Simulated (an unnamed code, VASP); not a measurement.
One calculation of Sr4Ir, two programs

File INCAR:

```
SYSTEM = Sr4Ir
ALGO = Normal
EDIFF = 1E-6
EDIFFG = -0.04
ENCUT = 600
GGA = PE
IBRION = 2
ISIF = 3
ISMEAR = 0
LASPH = .TRUE.
LCHARG = .FALSE.
LREAL = .FALSE.
LWAVE = .FALSE.
NELM = 100
NSW = 90
PREC = Accurate
SIGMA = 0.1
```

Contents of KPOINTS:

```
k-points
0
G
  4 4 4
  0 0 0
```

File POSCAR:

```
Sr4Ir
1.0
    6.4043778700      0.0000000000      0.0000000000
    0.0000000000      6.4043778700      0.0000000000
    0.0000000000      0.0000000000      6.4043778700
Sr Ir
4 1
Direct
    0.0000000000      0.5000000000      0.5000000000
    0.5000000000      0.0000000000      0.5000000000
    0.5000000000      0.5000000000      0.0000000000
    0.0000000000      0.0000000000      0.0000000000
    0.5000000000      0.5000000000      0.5000000000
```

Input for the unnamed code:

```yaml
crystal:
  lattice:
    - [6.40437787, 0.0, 0.0]
    - [0.0, 6.40437787, 0.0]
    - [0.0, 0.0, 6.40437787]
  atoms:
    - { symbol: Sr, position: [0.0, 0.5, 0.5] }
    - { symbol: Sr, position: [0.5, 0.0, 0.5] }
    - { symbol: Sr, position: [0.5, 0.5, 0.0] }
    - { symbol: Sr, position: [0.0, 0.0, 0.0] }
    - { symbol: Ir, position: [0.5, 0.5, 0.5] }
basis:
  ecutwfc: 420
kpoints:
  mp_grid: { grid: [4, 4, 4] }
hamiltonian:
  xc: pbe
scf:
  occupations: { method: gaussian, width: 0.1 }
  lower_state_search: "off"
output:
  forces: true
  stress: true
  eigenvalues: true
relax:
  adjacent_minimum: "off"
  f_tol: 0.04
  max_steps: 70
  cell: { stress_tol: 0.4 }
```

Alike in both runs: task relaxation of cell and atoms; functional PBE; k mesh 4 × 4 × 4; occupations gaussian, width 0.1 eV; no spin polarisation.

|  | VASP | unnamed code |
| --- | --- | --- |
| version | VASP 6.6.1 | unnamed code |
| potentials or method | VASP PAW PBE potentials, release 64 (Sr_sv, Ir) | scalar-relativistic, plane waves, PAW |
| plane-wave cutoff (eV) | 600 | 420 |
| valence electrons in the cell | 49 | 57 |

|  | VASP | unnamed code | unnamed code less VASP |
| --- | --- | --- | --- |
| gap on the k mesh at the Fermi level, each at its own relaxed structure (eV) | none | none | - |
| relaxed volume (Å³/atom) | 43.39 | 43.14 | -0.255 |
| relaxed length of the cell vector where the two differ most in proportion (Å) | 6.009 | 5.997 | -0.0118 |

A gap of «none» marks a metal or a gap that the smearing closes. VASP's potentials hold 49 valence electrons a cell and the unnamed code's 57, so a difference there can come from the potentials and not from the codes.

Neither program's run includes spin-orbit coupling. Noted on VASP's run: the volume moved by over 15 %.

Run times:

|  | unnamed code | VASP |
| --- | --- | --- |
| wall time | 27 s | not given |
| run on | 1 thread | 1 core |
| processor | Arm Neoverse V2 | virtual AMD Turin |
| launch command | `dft run input.yaml --threads 1 --pin off --max-ram 2048MiB --backend cpu --events-out ev --progress --plain --runs-dir out` | `mpirun -np 1 vasp_std > vasp.out` |

Each time is that of a single run on a host shared with other jobs, which can slow it. The unnamed code's time covers its whole relaxation, of 5 steps. The unnamed code was a development build. These times show the scale of the cost.
